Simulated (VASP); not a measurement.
## Hf2Br: relaxation of cell and atoms with PBE

Hf2Br:

```
Hf Br
1.0
     4.20097    0.00000    0.00000
    -2.10048    3.63814    0.00000
     0.00000    0.00000    4.52748
Hf Br
2 1
Cartesian
  0.0000 2.4254 2.2637
  2.1005 1.2127 2.2637
  0.0000 0.0000 0.0000
```

The cell was generated, and may not be a known phase.

```json
{
 "Program": "VASP 6.6.1",
 "Task": "relaxation of cell and atoms",
 "Functional": "PBE",
 "Potentials or basis": "VASP PAW PBE potentials, release 64 (Hf_pv, Br)",
 "Cutoff": "500 eV",
 "k mesh": "5 × 5 × 4",
 "Occupations": "gaussian, width 0.2 eV",
 "Spin": "no spin polarisation",
 "Dipole correction": "no",
 "Further INCAR settings": "ALGO = Normal; EDIFF = 1e-07; IBRION = 2; EDIFFG = -0.08; NSW = 36; ISIF = 3"
}
```

```
Relaxed volume                        : 23.91 Å³/atom
Relaxed cell                          : a = 5.178 Å, b = 5.178 Å, c = 3.089 Å, α = 90.00°, β = 90.00°, γ = 120.00°
Space group after relaxing (to 0.1 Å) : P6/mmm (No. 191)
Energy gained by relaxing             : 1317.7 meV/atom
Ionic steps                           : 13
Pressure after relaxing               : 0.0 GPa
Band gap on the k mesh                : zero (an odd number of electrons rules out a gap without spin polarisation)
```

Stress tensor (GPa, compression positive):
```
 0.00  0.00  0.00
 0.00  0.00  0.00
 0.00  0.00 -0.13
```

The path:
| step | energy change (eV) | largest force (eV/Å) | pressure (GPa) | volume (Å³) |
| --- | --- | --- | --- | --- |
| 1 | 0.0000 | 0.0000 | 18.12 | 69.20 |
| 2 | -2.0488 | 0.0000 | -4.22 | 97.48 |
| 3 | -2.0532 | 0.0000 | -3.43 | 95.47 |
| 4 | -2.6650 | 0.0000 | -4.87 | 89.54 |
| 5 | -3.5656 | 0.0000 | -5.31 | 81.04 |
| 6 | -2.1780 | 0.0000 | 19.68 | 61.06 |
| 7 | -3.8427 | 0.0000 | -3.95 | 77.19 |
| 8 | -3.9332 | 0.0000 | -0.83 | 72.97 |
| 9 | -3.9377 | 0.0000 | -1.87 | 74.14 |
| 10 | -3.9392 | 0.0000 | -1.46 | 73.65 |
| 11 | -3.9464 | 0.0000 | 1.39 | 70.13 |
| 12 | -3.9518 | 0.0000 | 0.21 | 71.50 |
| 13 | -3.9532 | 0.0000 | -0.05 | 71.73 |

Final structure:
```
CELL_PARAMETERS angstrom
5.17793 0.00000 0.00000
-2.58896 4.48422 0.00000
0.00000 0.00000 3.08947
ATOMIC_POSITIONS crystal
Hf 0.33333 0.66667 0.50000
Hf 0.66667 0.33333 0.50000
Br 0.00000 0.00000 0.00000
```

Levels at points of the mesh, in eV from the Fermi level:
```
           k point  band 9  band 10  band 11  band 12  band 13  band 14  band 15  band 16  band 17
(0.00, 0.00, 0.00)   -5.50    -4.62    -1.44    -1.15    -1.04     0.03     0.03     2.89     4.16
(0.00, 0.00, 0.50)   -4.28    -4.28    -1.58    -1.58    -0.35     0.52     1.55     2.98     2.98
```

Run time: 4.2 min on 1 thread of Intel Xeon 8481C, with other jobs on the host, peak memory 0.2 GiB.

Caveat: a cell axis changed by over 15 % at a fixed basis, so the end point is rough; spin-orbit coupling is left out, which moves the levels of the heavy elements.
